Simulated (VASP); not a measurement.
# Al4H in VASP: notebook

Al4H is run at these levels: PBE; tasks: single point.

Everything below comes from runs of VASP 6.6.1. Logs are shortened: lines on timing, memory, paths and dates and some standing lists are left out, and cuts for length are marked.

### 1 The cell of the first run

The cell holds a slab with vacuum, 5 atoms: a = 2.857 Å, b = 4.040 Å, c = 19.743 Å, α = 90.00°, β = 90.00°, γ = 90.00°.

### 2 Single point, PBE

File INCAR:

```
SYSTEM = Al4H
ALGO = Normal ; DIPOL = 0.5 0.5 0.347
EDIFF = 1E-6 ; ENCUT = 400
GGA = PE ; GGA_COMPAT = .False.
IDIPOL = 3 ; ISIF = 2
ISMEAR = 0 ; LASPH = .True.
LCHARG = .True. ; LDIPOL = .True.
LELF = .True. ; LREAL = .False.
LVACPOTAV = .True. ; LVHAR = .True.
LWAVE = .False. ; NBANDS = 14
NELM = 120 ; NELMDL = -8
PREC = Accurate ; SIGMA = 0.1
```

File KPOINTS:

```
k-points
0
Gamma
  9 7 1
  0 0 0
```

File POSCAR:

```
Al4H
1.0
    2.8567582918      0.0000000000      0.0000000000
    0.0000000000      4.0400663207      0.0000000000
    0.0000000000      0.0000000000     19.7432786849
Al H
4 1
Direct
    0.5000000000      0.5000000000      0.2026005946
    0.0000000000      0.0000000000      0.2749482107
    0.5000000000      0.5000000000      0.3495466413
    0.0000000000      0.0000000000      0.4175232907
    0.0000000000      0.2000000000      0.4886167258
```

Potentials or basis: VASP PAW PBE potentials, release 64 (Al, H).

Launch:

```
cat potpaw_PBE.64/Al/POTCAR potpaw_PBE.64/H/POTCAR > POTCAR
mpirun -np 1 vasp_std > vasp.out
```

OUTCAR:

```text
SYSTEM = Al4H
   EDIFF = 1E-6
   ENCUT = 400
   GGA = PE
   ISIF = 2
   ISMEAR = 0
   LASPH = .True.
   LREAL = .False.
   NELM = 120
   NELMDL = -8
   PREC = Accurate

 ion  position               nearest neighbor table
   1  0.500  0.500  0.203-   2 2.86   2 2.86   2 2.86   2 2.86   3 2.90
   2  0.000  0.000  0.275-   4 2.81   1 2.86   1 2.86   1 2.86   1 2.86   3 2.88   3 2.88   3 2.88
                             3 2.88
   3  0.500  0.500  0.350-   4 2.81   4 2.81   4 2.81   4 2.81   2 2.88   2 2.88   2 2.88   2 2.88
                             1 2.90
   4  0.000  0.000  0.418-   5 1.62   3 2.81   3 2.81   3 2.81   3 2.81   2 2.81
   5  0.000  0.200  0.489-   4 1.62

  LATTYP: Found a simple orthorhombic cell.
 ALAT       =     2.8567582918
 B/A-ratio  =     1.4142135624
 C/A-ratio  =     6.9110777561

  Lattice vectors:

 A1 = (   2.8567582918,   0.0000000000,   0.0000000000)
 A2 = (   0.0000000000,   4.0400663207,   0.0000000000)
 A3 = (   0.0000000000,   0.0000000000,  19.7432786849)

Analysis of symmetry for initial positions (statically):
=====================================================================
 Subroutine PRICEL returns:
 Original cell was already a primitive cell.

 Routine SETGRP: Setting up the symmetry group for a
 simple orthorhombic supercell.

 Subroutine GETGRP returns: Found  2 space group operations
 (whereof  2 operations were pure point group operations)
 out of a pool of  8 trial point group operations.

The static configuration has the point symmetry C_1h.

Analysis of symmetry for dynamics (positions and initial velocities):
=====================================================================
 Subroutine PRICEL returns:
 Original cell was already a primitive cell.

 Routine SETGRP: Setting up the symmetry group for a
 simple orthorhombic supercell.

 Subroutine GETGRP returns: Found  2 space group operations
 (whereof  2 operations were pure point group operations)
 out of a pool of  8 trial point group operations.

The dynamic configuration has the point symmetry C_1h.

 Subroutine INISYM returns: Found  2 space group operations
 (whereof  2 operations are pure point group operations),
 and found     1 'primitive' translations

----------------------------------------------------------------------------------------

                                     Primitive cell

  volume of cell :     227.8669

  direct lattice vectors                    reciprocal lattice vectors
     2.856758292  0.000000000  0.000000000     0.350047116  0.000000000  0.000000000
     0.000000000  4.040066321  0.000000000     0.000000000  0.247520689  0.000000000
     0.000000000  0.000000000 19.743278685     0.000000000  0.000000000  0.050650149

  length of vectors
     2.856758292  4.040066321 19.743278685     0.350047116  0.247520689  0.050650149

  position of ions in fractional coordinates (direct lattice)
     0.500000000  0.500000000  0.202600595
     0.000000000  0.000000000  0.274948211
     0.500000000  0.500000000  0.349546641
     0.000000000  0.000000000  0.417523291
     0.000000000  0.200000000  0.488616726

  ion indices of the primitive-cell ions
   primitive index   ion index
                 1           1
                 2           2
                 3           3
                 4           4
                 5           5

----------------------------------------------------------------------------------------

 KPOINTS: k-points

Automatic generation of k-mesh.
 Grid dimensions read from file:
 generate k-points for:    9    7    1

 Generating k-lattice:

  Cartesian coordinates                     Fractional coordinates (reciprocal lattice)
     0.038894124  0.000000000  0.000000000     0.111111111  0.000000000  0.000000000
     0.000000000  0.035360098  0.000000000     0.000000000  0.142857143  0.000000000
     0.000000000  0.000000000  0.050650149     0.000000000  0.000000000  1.000000000

  Length of vectors
     0.038894124  0.035360098  0.050650149

  Shift w.r.t. Gamma in fractional coordinates (k-lattice)
     0.000000000  0.000000000  0.000000000

 Subroutine IBZKPT returns following result:
 ===========================================

 Found     20 irreducible k-points:

 Following reciprocal coordinates:
            Coordinates               Weight
  0.000000  0.000000  0.000000      1.000000
  0.111111  0.000000  0.000000      2.000000
  0.222222  0.000000  0.000000      2.000000
  0.333333  0.000000  0.000000      2.000000
  0.444444  0.000000  0.000000      2.000000
  0.000000  0.142857  0.000000      2.000000
[... 12 lines left out ...]
  0.333333  0.428571  0.000000      4.000000
  0.444444  0.428571  0.000000      4.000000
   k-points           NKPTS =     20   k-points in BZ     NKDIM =     20   number of bands    NBANDS=     14
   number of dos      NEDOS =    301   number of ions     NIONS =      5
   total plane-waves  NPLWV =  78400
   dimension x,y,z NGX =    20 NGY =   28 NGZ =  140
   dimension x,y,z NGXF=    40 NGYF=   56 NGZF=  280
   ions per type =               4   1
   NGX,Y,Z   is equivalent  to a cutoff of  11.64, 11.52, 11.79 a.u.
   NGXF,Y,Z  is equivalent  to a cutoff of  23.28, 23.04, 23.58 a.u.
 SYSTEM =  Al4H
   PREC   = accura    normal or accurate (medium, high low for compatibility)
   ISTART =      0    job   : 0-new  1-cont  2-samecut
   ICHARG =      2    charge: 1-file 2-atom 10-const
   ISPIN  =      1    spin polarized calculation?
   LNONCOLLINEAR =      F non collinear calculations
   LSORBIT =      F    spin-orbit coupling
   LASPH  =      T    aspherical Exc in radial PAW
   ENCUT  =  400.0 eV  29.40 Ry    5.42 a.u.   4.66  6.59 32.20*2*pi/ulx,y,z
   NELM   =    120;   NELMIN=  2; NELMDL= -8     # of ELM steps
   EDIFF  = 0.1E-05   stopping-criterion for ELM
   LREAL  =      F    real-space projection
   EDIFFG = 0.1E-04   stopping-criterion for IOM
   NSW    =      0    number of steps for IOM
   IBRION =     -1    ionic relax: 0-MD 1-quasi-New 2-CG
   NFREE  =      0    steps in history (QN), initial steepest desc. (CG)
   ISIF   =      2    stress and relaxation
   ISYM   =      2    0-nonsym 1-usesym 2-fastsym
   POTIM  = 0.5000    time-step for ionic-motion
   TEBEG  =    0.0;   TEEND  =   0.0 temperature during run
   PSTRESS=    0.0 pullay stress
   NELECT =      13.0000    total number of electrons
   NUPDOWN=      -1.0000    fix difference up-down
   EMIN   =  10.00;   EMAX   =-10.00  energy-range for DOS
   EFERMI =   0.00;   METHOD = LEGACY
   ISMEAR =     0;   SIGMA  =   0.10  broadening in eV -4-tet -1-fermi 0-gaus
   EFERMI_NEDOS =   21; number of points for ismear=-14 and -15
   IALGO  =     38    algorithm
   IMIX   =      4    mixing-type and parameters
     AMIX     =   0.40;   BMIX     =  1.00
     AMIX_MAG =   1.60;   BMIX_MAG =  1.00
  volume/ion in A,a.u.               =      45.57       307.54
  Fermi-wavevector in a.u.,A,eV,Ry     =   0.630225  1.190952  5.404008  0.397183
  Thomas-Fermi vector in A             =   1.692784
   LORBIT       =      0    0 simple, 1 ext, 2 COOP (PROOUT), +10 PAW based schemes
   GGA     = PE    functional components
   LHFCALC =     F    Hartree Fock is set to
   AEXX    =    0.0000 exact exchange contribution
   IVDW    =     0    specifies the selected vdW correction
   LEPSILON=     F    determine dielectric tensor
   LRPA    =     F    only Hartree local field effects (RPA)
 non-spin polarized calculation
 Gauss-broadening in eV      SIGMA  =   0.10
  energy-cutoff  :      400.00
  volume of cell :      227.87
 maximum number of plane-waves:      4169
 NGX is ok and might be reduce to    20
   NGX =  9   NGY = 13   NGZ = 65

 number of electron      13.0000001 magnetization

 dipolmoment           0.000000      0.000000      0.079225 electrons x Angstroem

 Free energy of the ion-electron system (eV)
  ---------------------------------------------------
  ext. energy  EPLUGINS =         0.00000000
  ---------------------------------------------------
  free energy    TOTEN  =       -16.73553567 eV

  energy without entropy =      -16.72971922  energy(sigma->0) =      -16.73262745

 E-fermi :  -0.7224     XC(G=0):  -4.1092

 val. band max:       -0.7409068363   @ k =   0.0000   0.0000   0.0000
 cond. band min:      -0.6979976290   @ k =   0.3333   0.0000   0.0000
 fundamental gap:      0.0429092073
 Fermi energy:        -0.7224452861

 k-point     1 :       0.0000    0.0000    0.0000
  band No.  band energies     occupation
      1     -11.0168      2.00000
      2      -8.7278      2.00000
      3      -6.0556      2.00000
      4      -3.5266      2.00000
      5      -2.8158      2.00000
      6      -1.3650      2.00000
      7      -0.7409      1.20597
      8      -0.1252      0.00000
      9       1.2643      0.00000
     10       2.4416      0.00000
     11       2.9762      0.00000
     12       3.7167      0.00000
     13       4.5938      0.00000
     14       4.8538      0.00000

 k-point     2 :       0.1111    0.0000    0.0000
  band No.  band energies     occupation
      1     -10.7942      2.00000
      2      -8.5099      2.00000
      3      -5.8588      2.00000
      4      -3.3441      2.00000
      5      -2.6115      2.00000
      6      -1.1619      2.00000
      7      -0.5473      0.01326
      8       0.0570      0.00000
      9       1.4222      0.00000
     10       2.3562      0.00000
     11       2.9163      0.00000
     12       3.3066      0.00000
     13       3.9875      0.00000
     14       4.8314      0.00000
[... 275 lines left out ...]
      1      -7.4303      2.00000
      2      -6.2580      2.00000
      3      -5.2495      2.00000
      4      -4.2573      2.00000
      5      -2.9418      2.00000
      6      -1.6502      2.00000
      7      -1.2912      2.00000
      8      -0.4342      0.00005
      9       0.1953      0.00000
     10       1.0283      0.00000
     11       2.0484      0.00000
     12       2.5744      0.00000
     13       4.0336      0.00000
     14       4.4295      0.00000

 k-point    20 :       0.4444    0.4286    0.0000
  band No.  band energies     occupation
      1      -5.9370      2.00000
      2      -4.8175      2.00000
      3      -4.2922      2.00000
      4      -3.6380      2.00000
      5      -3.1424      2.00000
      6      -2.6457      2.00000
      7      -2.2368      2.00000
      8      -1.1225      2.00000
      9      -0.3213      0.00000
     10       0.2355      0.00000
     11       1.3903      0.00000
     12       2.1312      0.00000
     13       3.3996      0.00000
     14       4.2583      0.00000

------------------------ aborting loop because EDIFF is reached ----------------------------------------

  FORCE on cell =-STRESS in cart. coord.  units (eV):
  Direction    XX          YY          ZZ          XY          YZ          ZX
  --------------------------------------------------------------------------------------
  -------------------------------------------------------------------------------------
  Total       -2.0935677     -0.2216173     -0.8574055      0.0000000     -0.7442638      0.0000000
  in kB      -14.7202884     -1.5582352     -6.0285878      0.0000000     -5.2330660      0.0000000
  external PRESSURE =      -7.4357038 kB  Pullay stress =       0.0000000 kB

 VOLUME and BASIS-vectors are now :
 -----------------------------------------------------------------------------
  energy-cutoff  :      400.00
  volume of cell :      227.87
      direct lattice vectors                 reciprocal lattice vectors
     2.856758292  0.000000000  0.000000000     0.350047116  0.000000000  0.000000000
     0.000000000  4.040066321  0.000000000     0.000000000  0.247520689  0.000000000
     0.000000000  0.000000000 19.743278685     0.000000000  0.000000000  0.050650149

 POSITION                                       TOTAL-FORCE (eV/Angst)
 -----------------------------------------------------------------------------------
      1.42838      2.02003      4.00000         0.000000      0.001146      0.405608
      0.00000      0.00000      5.42838         0.000000      0.043695     -0.274968
      1.42838      2.02003      6.90120         0.000000      0.161687     -0.104728
      0.00000      0.00000      8.24328         0.000000      0.076466     -0.034764
      0.00000      0.80801      9.64690         0.000000     -0.282993      0.008852
 -----------------------------------------------------------------------------------
    total drift:                               -0.000000     -0.000156      0.000114

  FREE ENERGIE OF THE ION-ELECTRON SYSTEM (eV)
  ---------------------------------------------------
  free  energy   TOTEN  =       -16.7355356716 eV

  energy  without entropy=      -16.7297192193  energy(sigma->0) =      -16.73262745

 vacuum level on the upper side and lower side of the slab         4.341         3.099
```

It took 2.5 min on 1 thread of Intel Xeon (Emerald Rapids), shared host; peak memory 0.27 GiB.

What came out:

```yaml
Free_energy: -16.7355 eV
Largest_force: 0.406 eV/Å
Band_gap_on_the_k_mesh: zero (an odd number of electrons rules out a gap without spin polarisation)
```

Forces in eV/Å, atoms in the order of the input:
```
Al   0.000  0.001  0.406
Al   0.000  0.044 -0.275
Al   0.000  0.162 -0.105
Al   0.000  0.076 -0.035
H    0.000 -0.283  0.009
```

Levels at points of the mesh, in eV from the Fermi level:
```
           k point  band 3  band 4  band 5  band 6  band 7  band 8  band 9  band 10
(0.00, 0.00, 0.00)   -5.33   -2.80   -2.09   -0.64   -0.02    0.60    1.99     3.16
```

[end of part 1 of 2]

The gap in the log of VASP goes by the Fermi energy; the results here count the filled bands.